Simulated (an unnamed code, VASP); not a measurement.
## Two plane-wave programs on Sr4Ti3O10

```xyz
17
Lattice="3.8976 0.0000 0.0000 0.0000 3.8976 0.0000 0.0000 0.0000 25.6927" Properties=species:S:1:pos:R:3 pbc="T T T"
Sr    0.0000    0.0000    7.1950
Sr    0.0000    0.0000   10.9363
Sr    0.0000    0.0000   14.7564
Sr    0.0000    0.0000   18.4977
O     1.9488    1.9488    6.9857
O     0.0000    1.9488    8.9380
O     1.9488    0.0000    8.9380
O     1.9488    1.9488   10.8968
O     0.0000    1.9488   12.8464
O     1.9488    0.0000   12.8464
O     1.9488    1.9488   14.7959
O     0.0000    1.9488   16.7547
O     1.9488    0.0000   16.7547
O     1.9488    1.9488   18.7070
Ti    1.9488    1.9488    8.8943
Ti    1.9488    1.9488   12.8464
Ti    1.9488    1.9488   16.7984
```

Alike in both runs: functional r2SCAN; dispersion rVV10; k mesh 5 × 5 × 1; occupations gaussian, width 0.03 eV; no spin polarisation.

The unnamed code relaxed the structure, and its values are those at the end. VASP's run is a single point on that final structure, the one shown.

```csv
,VASP,unnamed code
version,VASP 6.6.1,unnamed code
potentials or method,"VASP PAW PBE potentials, release 64 (Sr_sv, O, Ti_sv)","scalar-relativistic, plane waves, PAW"
plane-wave cutoff (eV),580,500
valence electrons in the cell,136,136
```

```csv
,VASP,unnamed code,unnamed code less VASP
gap on the k mesh at the Fermi level (eV),2.37,2.36,-0.009
least direct gap on the mesh (eV),2.60,2.57,-0.030
rms of the force components (eV/Å),0.028,0.006,-0.0223
```

VASP's potentials were made for PBE, not for r2SCAN.

How long it took:

- unnamed code: 58 s of wall time on 4 threads of an Intel Xeon 6975P-C (Granite Rapids), started by `dft run input.yaml --threads 4 --pin off --max-ram 10240MiB --backend cpu --events-out ev --progress --plain --runs-dir out`.

Each time is that of a single run on a shared host, so it is rough. The unnamed code's time covers its whole relaxation, of 5 steps. The unnamed code was a development build. These times show the scale of the cost.
